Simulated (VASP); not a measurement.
# SiC5 (P6/mmm) in VASP: relaxation of cell and atoms with PBE

Aim: the relaxation of cell and atoms of SiC5 with PBE.

All numbers are computed with VASP 6.6.1; they aren't measurements. Logs are shortened: lines on timing, memory, paths and dates and some standing lists are left out, and cuts for length are marked.

### 1 The cell of the first run

It takes space group P6/mmm (No. 191, hexagonal). Conventional cell: a = 4.959 Å, b = 4.959 Å, c = 4.041 Å, α = 90.00°, β = 90.00°, γ = 120.00°. Within 3.8 Å of Si (site symmetry 6/mmm) lie 18 C at 2.86 to 3.20 Å. Within 3.3 Å of C (site symmetry -6m2) lie 9 C at 2.48 to 2.86 Å and 3 Si at 2.86 Å. Within 3.3 Å of C (site symmetry mmm) lie 8 C at 2.48 Å and 4 Si at 3.20 Å.

The cell was generated, and may not be a known phase.

### 2 Relaxation of cell and atoms, PBE

INCAR

```
SYSTEM = SiC5
PREC = Accurate
ENCUT = 1300
EDIFF = 1E-7
ISMEAR = 0
SIGMA = 0.1
LREAL = .False.
LASPH = .True.
NELM = 120
ALGO = Normal
ISIF = 3
LWAVE = .False.
LCHARG = .False.
GGA = PE
IBRION = 2
NSW = 90
EDIFFG = -0.04
GGA_COMPAT = .False.
NELMIN = 4
```

KPOINTS

```
regular mesh
0
Gamma
  6 6 4
  0 0 0
```

POSCAR

```
SiC5
1.0
    4.9585570500      0.0000000000      0.0000000000
   -2.4792785200      4.2942363700      0.0000000000
    0.0000000000      0.0000000000      4.0406075900
Si C
1 5
Direct
    0.0000000000      0.0000000000      0.0000000000
    0.3333333300      0.6666666700      0.0000000000
    0.6666666700      0.3333333300      0.0000000000
    0.5000000000      0.0000000000      0.5000000000
    0.5000000000      0.5000000000      0.5000000000
    0.0000000000      0.5000000000      0.5000000000
```

Potentials or basis: VASP PAW PBE potentials, release 64 (Si, C_h).

On the command line:

```sh
$ cat potpaw_PBE.64/Si/POTCAR potpaw_PBE.64/C_h/POTCAR > POTCAR
$ mpirun -np 1 vasp_std > vasp.out
```

OUTCAR:

```text
SYSTEM = SiC5
   PREC = Accurate
   ENCUT = 1300
   EDIFF = 1E-7
   ISMEAR = 0
   LREAL = .False.
   LASPH = .True.
   NELM = 120
   ISIF = 3
   GGA = PE
   IBRION = 2
   NSW = 90
   EDIFFG = -0.04
   NELMIN = 4

 ion  position               nearest neighbor table
   1  0.000  0.000  0.000-
   2  0.333  0.667  0.000-
   3  0.667  0.333  0.000-
   4  0.500  0.000  0.500-
   5  0.500  0.500  0.500-
   6  0.000  0.500  0.500-

  LATTYP: Found a hexagonal cell.
 ALAT       =     4.9585570500
 C/A-ratio  =     0.8148756885

  Lattice vectors:

 A1 = (   4.9585570500,   0.0000000000,   0.0000000000)
 A2 = (  -2.4792785200,   4.2942363700,   0.0000000000)
 A3 = (   0.0000000000,   0.0000000000,   4.0406075900)

Analysis of symmetry for initial positions (statically):
=====================================================================
 Subroutine PRICEL returns:
 Original cell was already a primitive cell.

 Routine SETGRP: Setting up the symmetry group for a
 hexagonal supercell.

 Subroutine GETGRP returns: Found 24 space group operations
 (whereof 24 operations were pure point group operations)
 out of a pool of 24 trial point group operations.

The static configuration has the point symmetry D_6h.

Analysis of symmetry for dynamics (positions and initial velocities):
=====================================================================
 Subroutine PRICEL returns:
 Original cell was already a primitive cell.

 Routine SETGRP: Setting up the symmetry group for a
 hexagonal supercell.

 Subroutine GETGRP returns: Found 24 space group operations
 (whereof 24 operations were pure point group operations)
 out of a pool of 24 trial point group operations.

The dynamic configuration has the point symmetry D_6h.

 Subroutine INISYM returns: Found 24 space group operations
 (whereof 24 operations are pure point group operations),
 and found     1 'primitive' translations

----------------------------------------------------------------------------------------

                                     Primitive cell

  volume of cell :      86.0375

  direct lattice vectors                    reciprocal lattice vectors
     4.958557050  0.000000000  0.000000000     0.201671573  0.116435137  0.000000000
    -2.479278520  4.294236370  0.000000000     0.000000000  0.232870274  0.000000000
     0.000000000  0.000000000  4.040607590     0.000000000  0.000000000  0.247487532

  length of vectors
     4.958557050  4.958557046  4.040607590     0.232870274  0.232870274  0.247487532

  position of ions in fractional coordinates (direct lattice)
     0.000000000  0.000000000  0.000000000
     0.333333330  0.666666670  0.000000000
     0.666666670  0.333333330  0.000000000
     0.500000000  0.000000000  0.500000000
     0.500000000  0.500000000  0.500000000
     0.000000000  0.500000000  0.500000000

  ion indices of the primitive-cell ions
   primitive index   ion index
                 1           1
                 2           2
                 3           3
                 4           4
                 5           5
                 6           6

----------------------------------------------------------------------------------------

 KPOINTS: regular mesh

Automatic generation of k-mesh.
 Grid dimensions read from file:
 generate k-points for:    6    6    4

 Generating k-lattice:

  Cartesian coordinates                     Fractional coordinates (reciprocal lattice)
     0.033611929  0.019405856  0.000000000     0.166666667  0.000000000  0.000000000
     0.000000000  0.038811712  0.000000000     0.000000000  0.166666667  0.000000000
     0.000000000  0.000000000  0.061871883     0.000000000  0.000000000  0.250000000

  Length of vectors
     0.038811712  0.038811712  0.061871883

  Shift w.r.t. Gamma in fractional coordinates (k-lattice)
     0.000000000  0.000000000  0.000000000

 Subroutine IBZKPT returns following result:
 ===========================================

 Found     21 irreducible k-points:

 Following reciprocal coordinates:
            Coordinates               Weight
  0.000000  0.000000  0.000000      1.000000
  0.166667 -0.000000  0.000000      6.000000
  0.333333  0.000000  0.000000      6.000000
  0.500000 -0.000000  0.000000      3.000000
  0.166667  0.166667  0.000000      6.000000
  0.333333  0.166667  0.000000     12.000000
[... 13 lines left out ...]
  0.333333  0.166667  0.500000     12.000000
  0.333333  0.333333  0.500000      2.000000
   k-points           NKPTS =     21   k-points in BZ     NKDIM =     21   number of bands    NBANDS=     16
   number of dos      NEDOS =    301   number of ions     NIONS =      6
   total plane-waves  NPLWV = 172800
   dimension x,y,z NGX =    60 NGY =   60 NGZ =   48
   dimension x,y,z NGXF=   120 NGYF=  120 NGZF=   96
   ions per type =               1   5
   NGX,Y,Z   is equivalent  to a cutoff of  20.12, 20.12, 19.75 a.u.
   NGXF,Y,Z  is equivalent  to a cutoff of  40.23, 40.23, 39.50 a.u.
 SYSTEM =  SiC5
   PREC   = accura    normal or accurate (medium, high low for compatibility)
   ISTART =      0    job   : 0-new  1-cont  2-samecut
   ICHARG =      2    charge: 1-file 2-atom 10-const
   ISPIN  =      1    spin polarized calculation?
   LNONCOLLINEAR =      F non collinear calculations
   LSORBIT =      F    spin-orbit coupling
   LASPH  =      T    aspherical Exc in radial PAW
   ENCUT  = 1300.0 eV  95.55 Ry    9.77 a.u.  14.58 14.58 11.88*2*pi/ulx,y,z
   NELM   =    120;   NELMIN=  4; NELMDL= -5     # of ELM steps
   EDIFF  = 0.1E-06   stopping-criterion for ELM
   LREAL  =      F    real-space projection
   EDIFFG = -.4E-01   stopping-criterion for IOM
   NSW    =     90    number of steps for IOM
   IBRION =      2    ionic relax: 0-MD 1-quasi-New 2-CG
   NFREE  =      1    steps in history (QN), initial steepest desc. (CG)
   ISIF   =      3    stress and relaxation
   ISYM   =      2    0-nonsym 1-usesym 2-fastsym
   POTIM  = 0.5000    time-step for ionic-motion
   TEBEG  =    0.0;   TEEND  =   0.0 temperature during run
   PSTRESS=    0.0 pullay stress
   NELECT =      24.0000    total number of electrons
   NUPDOWN=      -1.0000    fix difference up-down
   EMIN   =  10.00;   EMAX   =-10.00  energy-range for DOS
   EFERMI =   0.00;   METHOD = LEGACY
   ISMEAR =     0;   SIGMA  =   0.10  broadening in eV -4-tet -1-fermi 0-gaus
   EFERMI_NEDOS =   21; number of points for ismear=-14 and -15
   IALGO  =     38    algorithm
   IMIX   =      4    mixing-type and parameters
     AMIX     =   0.40;   BMIX     =  1.00
     AMIX_MAG =   1.60;   BMIX_MAG =  1.00
  volume/ion in A,a.u.               =      14.34        96.77
  Fermi-wavevector in a.u.,A,eV,Ry     =   1.069669  2.021381 15.567664  1.144191
  Thomas-Fermi vector in A             =   2.205355
   LORBIT       =      0    0 simple, 1 ext, 2 COOP (PROOUT), +10 PAW based schemes
   GGA     = PE    functional components
   LHFCALC =     F    Hartree Fock is set to
   AEXX    =    0.0000 exact exchange contribution
   IVDW    =     0    specifies the selected vdW correction
   LEPSILON=     F    determine dielectric tensor
   LRPA    =     F    only Hartree local field effects (RPA)
 conjugate gradient relaxation of ions
 non-spin polarized calculation
 Gauss-broadening in eV      SIGMA  =   0.10
  energy-cutoff  :     1300.00
  volume of cell :       86.04
 maximum number of plane-waves:      9185
 NGX is ok and might be reduce to    60

--------------------------------------- Ionic step        1  -------------------------------------------

 number of electron      24.0000000 magnetization

 Free energy of the ion-electron system (eV)
  ---------------------------------------------------
  ext. energy  EPLUGINS =         0.00000000
  ---------------------------------------------------
  free energy    TOTEN  =       -24.90331081 eV

  energy without entropy =      -24.88023149  energy(sigma->0) =      -24.89177115

 E-fermi :   3.1303     XC(G=0):  -9.9424

 val. band max:        3.1279331973   @ k =   0.5000  -0.0000   0.5000
 cond. band min:       3.1439860836   @ k =   0.5000  -0.0000   0.2500
 fundamental gap:      0.0160528863
 Fermi energy:         3.1302719382

 k-point     1 :       0.0000    0.0000    0.0000
  band No.  band energies     occupation
      1      -9.8916      2.00000
      2      -5.2787      2.00000
      3      -4.4969      2.00000
      4      -4.4969      2.00000
      5      -4.0027      2.00000
      6      -2.0886      2.00000
[... 8 lines left out ...]
     15       3.8911      0.00000
     16       4.3062      0.00000
[... 491 lines left out ...]
  FREE ENERGIE OF THE ION-ELECTRON SYSTEM (eV)
  ---------------------------------------------------
  free  energy   TOTEN  =       -29.2152867411 eV

  energy  without entropy=      -29.2005303304  energy(sigma->0) =      -29.20790854

 E-fermi :  10.5433     XC(G=0): -12.2025

 val. band max:       10.5287825189   @ k =   0.1667   0.1667   0.2500
 cond. band min:      10.5560580751   @ k =   0.1667   0.1667   0.0000
 fundamental gap:      0.0272755562
 Fermi energy:        10.5433490298

 k-point     1 :       0.0000    0.0000    0.0000
  band No.  band energies     occupation
      1     -11.2369      2.00000
      2      -9.7272      2.00000
      3      -3.1409      2.00000
      4      -0.5568      2.00000
      5       2.8983      2.00000
      6       2.8983      2.00000
[... 8 lines left out ...]
     15      12.9476      0.00000
     16      14.0715      0.00000
[... 363 lines left out ...]
  band No.  band energies     occupation
      1      -7.3314      2.00000
      2      -7.3314      2.00000
      3      -5.1632      2.00000
      4      -5.1632      2.00000
      5      -3.0419      2.00000
      6      -2.1392      2.00000
[... 8 lines left out ...]
     15      11.6942      0.00000
     16      11.6942      0.00000

[... ionic steps 4 to 25 ...]

--------------------------------------- Ionic step       26  -------------------------------------------

 number of electron      24.0000000 magnetization

------------------------ aborting loop because EDIFF is reached ----------------------------------------

  FORCE on cell =-STRESS in cart. coord.  units (eV):
  Direction    XX          YY          ZZ          XY          YZ          ZX
  --------------------------------------------------------------------------------------
  -------------------------------------------------------------------------------------
  Total        1.3462486      1.3462486     -0.5355986      0.0000000      0.0000000      0.0000000
  in kB       34.7942852     34.7942852    -13.8427422      0.0000000      0.0000000      0.0000000
  external PRESSURE =      18.5819427 kB  Pullay stress =       0.0000000 kB
[... 65 lines left out ...]
  energy  without entropy=      -34.9489992284  energy(sigma->0) =      -34.95413560

--------------------------------------- Ionic step       28  -------------------------------------------

 number of electron      24.0000001 magnetization

 Free energy of the ion-electron system (eV)
  ---------------------------------------------------
  ext. energy  EPLUGINS =         0.00000000
  ---------------------------------------------------
  free energy    TOTEN  =       -34.96100864 eV

  energy without entropy =      -34.95078710  energy(sigma->0) =      -34.95589787

 E-fermi :   5.9902     XC(G=0): -10.5956

 val. band max:        5.8417283478   @ k =   0.3333   0.3333   0.0000
 cond. band min:       6.0011228598   @ k =   0.3333   0.1667   0.2500
 fundamental gap:      0.1593945120
 Fermi energy:         5.9901662069

 k-point     1 :       0.0000    0.0000    0.0000
  band No.  band energies     occupation
      1     -12.0225      2.00000
      2     -11.3604      2.00000
      3      -4.2745      2.00000
      4      -1.5924      2.00000
      5       0.4903      2.00000
      6       0.4903      2.00000
[... 8 lines left out ...]
     15       7.9933      0.00000
     16       9.3161      0.00000
[... 411 lines left out ...]
  FREE ENERGIE OF THE ION-ELECTRON SYSTEM (eV)
  ---------------------------------------------------
  free  energy   TOTEN  =       -34.9610086400 eV

  energy  without entropy=      -34.9507871033  energy(sigma->0) =      -34.95589787

 reached required accuracy - stopping structural energy minimisation
```

Wall time 42 min (1 thread of Intel Xeon Platinum 8259CL at 2.50GHz (Skylake/Cascade Lake), shared host); peak memory 0.53 GiB.

What came out:

```
Free energy                           : -34.9610 eV
Relaxed volume                        : 10.35 Å³/atom
Relaxed cell                          : a = 3.346 Å, b = 3.346 Å, c = 6.402 Å, α = 90.00°, β = 90.00°, γ = 120.00°
Space group after relaxing (to 0.1 Å) : P6/mmm (No. 191)
Energy gained by relaxing             : 1676.3 meV/atom
Ionic steps                           : 28
Pressure after relaxing               : -0.4 GPa
Band gap on the k mesh                : zero (bands 12 and 13 overlap by 3.76 eV)
```

Step by step:
| step | energy change (eV) | largest force (eV/Å) | pressure (GPa) | volume (Å³) |
| --- | --- | --- | --- | --- |
| 1 | 0.0000 | 0.0000 | -24.64 | 86.04 |
| 2 | -3.5529 | 0.0000 | -18.41 | 61.39 |
| 3 | -4.3120 | 0.0000 | -4.74 | 51.70 |
| 4 | -4.3351 | 0.0000 | 1.05 | 49.38 |
| 5 | -4.3373 | 0.0000 | -0.57 | 49.98 |
| 6 | -4.5624 | 0.0000 | 1.45 | 48.87 |
| 7 | -5.6090 | 0.0000 | 11.50 | 45.03 |
| 8 | -4.1841 | 0.0000 | 121.40 | 35.65 |
| 9 | -6.2923 | 0.0000 | 31.32 | 41.81 |
| 10 | -6.2433 | 0.0000 | 38.81 | 40.82 |
| 11 | -6.3019 | 0.0000 | 38.58 | 40.84 |
| 12 | -6.4613 | 0.0000 | 40.23 | 40.89 |
| 13 | -6.7143 | 0.0000 | 47.33 | 40.90 |
| 14 | -6.9488 | 0.0000 | 70.24 | 40.57 |
| 15 | -7.3182 | 0.0000 | 68.84 | 41.48 |
| 16 | -7.7360 | 0.0000 | 62.02 | 44.07 |
| 17 | -7.7298 | 0.0000 | 64.00 | 44.96 |
| 18 | -8.4439 | 0.0000 | 48.31 | 47.03 |
| 19 | -9.6818 | 0.0000 | 18.39 | 53.65 |
| 20 | -9.4211 | 0.0000 | -19.05 | 68.67 |
| 21 | -10.0254 | 0.0000 | -0.94 | 59.84 |
| 22 | -10.0262 | 0.0000 | 0.04 | 59.52 |
| 23 | -10.0298 | 0.0000 | 0.15 | 59.63 |
| 24 | -10.0397 | 0.0000 | 0.47 | 59.97 |
| 25 | -10.0532 | 0.0000 | 1.05 | 60.65 |
| 26 | -10.0466 | 0.0000 | 1.86 | 61.99 |
| 27 | -10.0560 | 0.0000 | 1.47 | 61.17 |
| 28 | -10.0577 | 0.0000 | -0.41 | 62.08 |

Final structure:
```
Si C
1.0
     3.34634    0.00000    0.00000
    -1.67317    2.89801    0.00000
     0.00000    0.00000    6.40152
Si C
1 5
Direct
  0.00000 0.00000 0.00000
  0.33333 0.66667 0.00000
  0.66667 0.33333 0.00000
  0.50000 0.00000 0.50000
  0.50000 0.50000 0.50000
  0.00000 0.50000 0.50000
```

Caveat: the k points lie up to 0.36 Å⁻¹ apart in the final cell, too coarse for converged energies and pressures of a metal; the volume moved by over 15 % at a fixed basis, so the end points are rough.

The gap in the log of VASP goes by the Fermi energy; the results here count the filled bands.